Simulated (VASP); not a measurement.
Here is a VASP 6.6.1 calculation.

Contents of INCAR:

```
ALGO     = Normal         # electronic algorithm
EDIFF    = 1E-6           # SCF threshold, eV
ENCUT    = 600            # plane-wave cutoff, eV
GGA      = PS             # functional
GGA_COMPAT= False        
ISIF     = 2              # what is computed and relaxed
ISMEAR   = 0              # smearing method
LASPH    = True           # aspherical terms in the spheres
LCHARG   = False          # write CHGCAR
LREAL    = False          # projectors in reciprocal space
LWAVE    = False          # write WAVECAR
NBANDS   = 50             # bands
NELM     = 120            # most SCF steps
PREC     = Accurate       # precision mode
SIGMA    = 0.1            # smearing width, eV
```

The input KPOINTS:

```
k-points
0
Gamma
  4 4 4
```

POSCAR

```
YAl7N8
1.0
    3.1980000000      0.0000000000      5.0842500000
    3.1980000000      0.0000000000     -5.0842500000
   -3.1980000000      5.5390984826      0.0000000000
Y Al N
1 7 8
Direct
    0.1666666700      0.1666666700      0.3333333300
    0.1666666700      0.1666666700      0.8333333300
    0.6666666700      0.6666666700      0.3333333300
    0.6666666700      0.6666666700      0.8333333300
    0.0833333300      0.5833333300      0.1666666700
    0.5833333300      0.0833333300      0.1666666700
    0.0833333300      0.5833333300      0.6666666700
    0.5833333300      0.0833333300      0.6666666700
    0.3576666700      0.9756666700      0.3333333300
    0.8576666700      0.4756666700      0.3333333300
    0.3576666700      0.9756666700      0.8333333300
    0.8576666700      0.4756666700      0.8333333300
    0.2743333300      0.3923333300      0.1666666700
    0.2743333300      0.3923333300      0.6666666700
    0.7743333300      0.8923333300      0.1666666700
    0.7743333300      0.8923333300      0.6666666700
```

Potentials or basis: VASP PAW PBE potentials, release 64 (Y_sv, Al, N).

The run is started by

```bash
$ cat potpaw_PBE.64/Y_sv/POTCAR potpaw_PBE.64/Al/POTCAR potpaw_PBE.64/N/POTCAR > POTCAR
$ mpirun -np 1 vasp_std > vasp.out
```

(1) Estimate the largest force.

(2) What does it give for the band gap on the k mesh?

(3) What does it give for the pressure?

## Answers

(1) 6.583 eV/Å.

(2) 3.01 eV (least direct gap 3.21 eV).

(3) 5.3 GPa.

Caveat: the cell stands under pressure; the PAW data sets were made with another functional, which shifts forces and pressure a little.

Time and hardware: the PBEsol single point behind this (16 atoms in its input) took 8.2 min (wall time) on one MPI rank of virtual AMD Turin. The host was shared with other jobs, which can slow a run.
